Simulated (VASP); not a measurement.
# BaZrO3 (Pm-3m) in VASP: single point with LDA

Aim: the single point of BaZrO3 with LDA.

Program: VASP 6.6.1. These are calculated values, not measurements. Logs are shortened: lines on timing, memory, paths and dates and some standing lists are left out, and cuts for length are marked.

**1. The cell of the first run**

Symmetry: Pm-3m, No. 221, cubic system. The conventional cell has a = 4.148 Å, b = 4.148 Å, c = 4.148 Å, α = 90.00°, β = 90.00°, γ = 90.00°. Ba (site symmetry m-3m) has 12 O at 2.93 Å and 8 Zr at 3.59 Å within 3.9 Å. Within 2.7 Å of O (site symmetry 4/mmm) lie 2 Zr at 2.07 Å. Within 2.7 Å of Zr (site symmetry m-3m) lie 6 O at 2.07 Å.

**2. Single point, LDA**

INCAR

```
ALGO = Normal
EDIFF = 1E-6
ENCUT = 600
GGA = CA
GGA_COMPAT = False
ISIF = 2
ISMEAR = 0
LASPH = True
LCHARG = False
LREAL = False
LWAVE = False
NBANDS = 28
NELM = 120
PREC = Accurate
SIGMA = 0.02
```

KPOINTS

```
k-points
0
Gamma
  6 6 6
```

POSCAR

```
BaZrO3
1.0
    4.1475222560      0.0000000000      0.0000000000
    0.0000000000      4.1475222560      0.0000000000
    0.0000000000      0.0000000000      4.1475222560
Ba O Zr
1 3 1
Direct
    0.0000000000      0.0000000000      0.0000000000
    0.5000000000      0.5000000000      0.0000000000
    0.0000000000      0.5000000000      0.5000000000
    0.5000000000      0.0000000000      0.5000000000
    0.5000000000      0.5000000000      0.5000000000
```

Potentials or basis: VASP PAW LDA potentials, release 64 (Ba_sv, O, Zr_sv).

The run is started by

```sh
$ cat potpaw_LDA.64/Ba_sv/POTCAR potpaw_LDA.64/O/POTCAR potpaw_LDA.64/Zr_sv/POTCAR > POTCAR
$ mpirun -np 1 vasp_std > vasp.out
```

OUTCAR:

```text
EDIFF = 1E-6
   ENCUT = 600
   GGA = CA
   ISIF = 2
   ISMEAR = 0
   LASPH = True
   LREAL = False
   NELM = 120
   PREC = Accurate

 ion  position               nearest neighbor table
   1  0.000  0.000  0.000-   2 2.93   3 2.93   4 2.93   3 2.93   4 2.93   2 2.93   3 2.93   3 2.93
                             2 2.93   4 2.93   4 2.93   2 2.93   5 3.59   5 3.59   5 3.59   5 3.59
   2  0.500  0.500  0.000-   5 2.07   5 2.07   1 2.93   1 2.93   1 2.93   1 2.93
   3  0.000  0.500  0.500-   5 2.07   5 2.07   1 2.93   1 2.93   1 2.93   1 2.93
   4  0.500  0.000  0.500-   5 2.07   5 2.07   1 2.93   1 2.93   1 2.93   1 2.93
   5  0.500  0.500  0.500-   2 2.07   3 2.07   4 2.07   2 2.07   4 2.07   3 2.07   1 3.59   1 3.59
                             1 3.59   1 3.59   1 3.59   1 3.59   1 3.59   1 3.59

  LATTYP: Found a simple cubic cell.
 ALAT       =     4.1475222560

  Lattice vectors:

 A1 = (   4.1475222560,   0.0000000000,   0.0000000000)
 A2 = (   0.0000000000,   4.1475222560,   0.0000000000)
 A3 = (   0.0000000000,   0.0000000000,   4.1475222560)

Analysis of symmetry for initial positions (statically):
=====================================================================
 Subroutine PRICEL returns:
 Original cell was already a primitive cell.

 Routine SETGRP: Setting up the symmetry group for a
 simple cubic supercell.

 Subroutine GETGRP returns: Found 48 space group operations
 (whereof 48 operations were pure point group operations)
 out of a pool of 48 trial point group operations.

The static configuration has the point symmetry O_h .

Analysis of symmetry for dynamics (positions and initial velocities):
=====================================================================
 Subroutine PRICEL returns:
 Original cell was already a primitive cell.

 Routine SETGRP: Setting up the symmetry group for a
 simple cubic supercell.

 Subroutine GETGRP returns: Found 48 space group operations
 (whereof 48 operations were pure point group operations)
 out of a pool of 48 trial point group operations.

The dynamic configuration has the point symmetry O_h .

 Subroutine INISYM returns: Found 48 space group operations
 (whereof 48 operations are pure point group operations),
 and found     1 'primitive' translations

----------------------------------------------------------------------------------------

                                     Primitive cell

  volume of cell :      71.3454

  direct lattice vectors                    reciprocal lattice vectors
     4.147522256  0.000000000  0.000000000     0.241107808  0.000000000  0.000000000
     0.000000000  4.147522256  0.000000000     0.000000000  0.241107808  0.000000000
     0.000000000  0.000000000  4.147522256     0.000000000  0.000000000  0.241107808

  length of vectors
     4.147522256  4.147522256  4.147522256     0.241107808  0.241107808  0.241107808

  position of ions in fractional coordinates (direct lattice)
     0.000000000  0.000000000  0.000000000
     0.500000000  0.500000000  0.000000000
     0.000000000  0.500000000  0.500000000
     0.500000000  0.000000000  0.500000000
     0.500000000  0.500000000  0.500000000

  ion indices of the primitive-cell ions
   primitive index   ion index
                 1           1
                 2           2
                 3           3
                 4           4
                 5           5

----------------------------------------------------------------------------------------

 KPOINTS: k-points

Automatic generation of k-mesh.
 Grid dimensions read from file:
 generate k-points for:    6    6    6

 Generating k-lattice:

  Cartesian coordinates                     Fractional coordinates (reciprocal lattice)
     0.040184635  0.000000000  0.000000000     0.166666667  0.000000000  0.000000000
     0.000000000  0.040184635  0.000000000     0.000000000  0.166666667  0.000000000
     0.000000000  0.000000000  0.040184635     0.000000000  0.000000000  0.166666667

  Length of vectors
     0.040184635  0.040184635  0.040184635

  Shift w.r.t. Gamma in fractional coordinates (k-lattice)
     0.000000000  0.000000000  0.000000000

 Subroutine IBZKPT returns following result:
 ===========================================

 Found     20 irreducible k-points:

 Following reciprocal coordinates:
            Coordinates               Weight
  0.000000  0.000000  0.000000      1.000000
  0.166667  0.000000  0.000000      6.000000
  0.333333  0.000000  0.000000      6.000000
  0.500000  0.000000  0.000000      3.000000
  0.166667  0.166667  0.000000     12.000000
  0.333333  0.166667  0.000000     24.000000
[... 12 lines left out ...]
  0.500000  0.500000  0.333333      6.000000
  0.500000  0.500000  0.500000      1.000000
   k-points           NKPTS =     20   k-points in BZ     NKDIM =     20   number of bands    NBANDS=     28
   number of dos      NEDOS =    301   number of ions     NIONS =      5
   total plane-waves  NPLWV =  46656
   dimension x,y,z NGX =    36 NGY =   36 NGZ =   36
   dimension x,y,z NGXF=    72 NGYF=   72 NGZF=   72
   ions per type =               1   3   1
   NGX,Y,Z   is equivalent  to a cutoff of  14.43, 14.43, 14.43 a.u.
   NGXF,Y,Z  is equivalent  to a cutoff of  28.86, 28.86, 28.86 a.u.
 SYSTEM =  unknown system
   PREC   = accura    normal or accurate (medium, high low for compatibility)
   ISTART =      0    job   : 0-new  1-cont  2-samecut
   ICHARG =      2    charge: 1-file 2-atom 10-const
   ISPIN  =      1    spin polarized calculation?
   LNONCOLLINEAR =      F non collinear calculations
   LSORBIT =      F    spin-orbit coupling
   LASPH  =      T    aspherical Exc in radial PAW
   ENCUT  =  600.0 eV  44.10 Ry    6.64 a.u.   8.28  8.28  8.28*2*pi/ulx,y,z
   NELM   =    120;   NELMIN=  2; NELMDL= -5     # of ELM steps
   EDIFF  = 0.1E-05   stopping-criterion for ELM
   LREAL  =      F    real-space projection
   EDIFFG = 0.1E-04   stopping-criterion for IOM
   NSW    =      0    number of steps for IOM
   IBRION =     -1    ionic relax: 0-MD 1-quasi-New 2-CG
   NFREE  =      0    steps in history (QN), initial steepest desc. (CG)
   ISIF   =      2    stress and relaxation
   ISYM   =      2    0-nonsym 1-usesym 2-fastsym
   POTIM  = 0.5000    time-step for ionic-motion
   TEBEG  =    0.0;   TEEND  =   0.0 temperature during run
   PSTRESS=    0.0 pullay stress
   NELECT =      40.0000    total number of electrons
   NUPDOWN=      -1.0000    fix difference up-down
   EMIN   =  10.00;   EMAX   =-10.00  energy-range for DOS
   EFERMI =   0.00;   METHOD = LEGACY
   ISMEAR =     0;   SIGMA  =   0.02  broadening in eV -4-tet -1-fermi 0-gaus
   EFERMI_NEDOS =   21; number of points for ismear=-14 and -15
   IALGO  =     38    algorithm
   IMIX   =      4    mixing-type and parameters
     AMIX     =   0.40;   BMIX     =  1.00
     AMIX_MAG =   1.60;   BMIX_MAG =  1.00
  volume/ion in A,a.u.               =      14.27        96.29
  Fermi-wavevector in a.u.,A,eV,Ry     =   1.349914  2.550968 24.793459  1.822268
  Thomas-Fermi vector in A             =   2.477462
   LORBIT       =      0    0 simple, 1 ext, 2 COOP (PROOUT), +10 PAW based schemes
   GGA     = CA    functional components
   LHFCALC =     F    Hartree Fock is set to
   AEXX    =    0.0000 exact exchange contribution
   IVDW    =     0    specifies the selected vdW correction
   LEPSILON=     F    determine dielectric tensor
   LRPA    =     F    only Hartree local field effects (RPA)
 non-spin polarized calculation
 Gauss-broadening in eV      SIGMA  =   0.02
  energy-cutoff  :      600.00
  volume of cell :       71.35
 maximum number of plane-waves:      2408
 NGX is ok and might be reduce to    36
   NGX = 17   NGY = 17   NGZ = 17

 number of electron      39.9999990 magnetization

 Free energy of the ion-electron system (eV)
  ---------------------------------------------------
  ext. energy  EPLUGINS =         0.00000000
  ---------------------------------------------------
  free energy    TOTEN  =       -45.74521534 eV

  energy without entropy =      -45.74521534  energy(sigma->0) =      -45.74521534

 E-fermi :   3.9597     XC(G=0): -11.3936

 val. band max:        3.7009465940   @ k =   0.5000   0.5000   0.5000
 cond. band min:       6.8341850072   @ k =   0.0000   0.0000   0.0000
 fundamental gap:      3.1332384132
 Fermi energy:         3.9596890439

 k-point     1 :       0.0000    0.0000    0.0000
  band No.  band energies     occupation
      1     -42.7663      2.00000
      2     -21.3418      2.00000
      3     -21.1511      2.00000
      4     -21.1511      2.00000
      5     -21.1511      2.00000
      6     -12.4086      2.00000
[... 20 lines left out ...]
     27      11.5368      0.00000
     28      11.5368      0.00000

 k-point     2 :       0.1667    0.0000    0.0000
  band No.  band energies     occupation
      1     -42.7653      2.00000
      2     -21.4222      2.00000
      3     -21.1489      2.00000
      4     -21.1489      2.00000
      5     -21.1258      2.00000
      6     -12.4299      2.00000
[... 20 lines left out ...]
     27      11.5392      0.00000
     28      12.0646      0.00000

 k-point     3 :       0.3333    0.0000    0.0000
  band No.  band energies     occupation
      1     -42.7632      2.00000
      2     -21.5657      2.00000
      3     -21.1445      2.00000
      4     -21.1445      2.00000
      5     -21.0855      2.00000
      6     -12.5686      2.00000
[... 20 lines left out ...]
     27      11.5386      0.00000
     28      11.7492      0.00000

 k-point     4 :       0.5000    0.0000    0.0000
  band No.  band energies     occupation
      1     -42.7622      2.00000
      2     -21.6327      2.00000
      3     -21.1423      2.00000
      4     -21.1423      2.00000
      5     -21.0670      2.00000
      6     -12.6434      2.00000
[... 454 lines left out ...]
     27      12.1112      0.00000
     28      12.8477      0.00000

 k-point    19 :       0.5000    0.5000    0.3333
  band No.  band energies     occupation
      1     -42.7551      2.00000
      2     -21.4230      2.00000
      3     -21.4230      2.00000
      4     -21.3518      2.00000
      5     -21.1946      2.00000
      6     -11.3773      2.00000
[... 20 lines left out ...]
     27      12.3912      0.00000
     28      13.2184      0.00000

 k-point    20 :       0.5000    0.5000    0.5000
  band No.  band energies     occupation
      1     -42.7540      2.00000
      2     -21.4198      2.00000
      3     -21.4198      2.00000
      4     -21.4198      2.00000
      5     -21.1836      2.00000
      6     -11.0490      2.00000
[... 20 lines left out ...]
     27      13.0854      0.00000
     28      13.0854      0.00000

------------------------ aborting loop because EDIFF is reached ----------------------------------------

  FORCE on cell =-STRESS in cart. coord.  units (eV):
  Direction    XX          YY          ZZ          XY          YZ          ZX
  --------------------------------------------------------------------------------------
  -------------------------------------------------------------------------------------
  Total        0.5908205      0.5908205      0.5908205      0.0000000      0.0000000     -0.0000000
  in kB       13.2678321     13.2678321     13.2678321      0.0000000      0.0000000     -0.0000000
  external PRESSURE =      13.2678321 kB  Pullay stress =       0.0000000 kB

 VOLUME and BASIS-vectors are now :
 -----------------------------------------------------------------------------
  energy-cutoff  :      600.00
  volume of cell :       71.35
      direct lattice vectors                 reciprocal lattice vectors
     4.147522256  0.000000000  0.000000000     0.241107808  0.000000000  0.000000000
     0.000000000  4.147522256  0.000000000     0.000000000  0.241107808  0.000000000
     0.000000000  0.000000000  4.147522256     0.000000000  0.000000000  0.241107808

 POSITION                                       TOTAL-FORCE (eV/Angst)
 -----------------------------------------------------------------------------------
      0.00000      0.00000      0.00000         0.000000      0.000000      0.000000
      2.07376      2.07376      0.00000         0.000000      0.000000      0.000000
      0.00000      2.07376      2.07376         0.000000      0.000000      0.000000
      2.07376      0.00000      2.07376         0.000000      0.000000      0.000000
      2.07376      2.07376      2.07376         0.000000      0.000000      0.000000
 -----------------------------------------------------------------------------------
    total drift:                                0.000000      0.000000      0.000000

  FREE ENERGIE OF THE ION-ELECTRON SYSTEM (eV)
  ---------------------------------------------------
  free  energy   TOTEN  =       -45.7452153440 eV

  energy  without entropy=      -45.7452153440  energy(sigma->0) =      -45.74521534
```

It used 53 s of CPU time on 1 thread of Intel Xeon 8481C, with other jobs on the host.

What came out:

```yaml
Free_energy: -45.7452 eV
Pressure: 1.3 GPa
Band_gap_on_the_k_mesh: 3.13 eV (least direct gap 3.31 eV)
```

Caveat: spin-orbit coupling is left out, which moves the levels of the heavy elements.
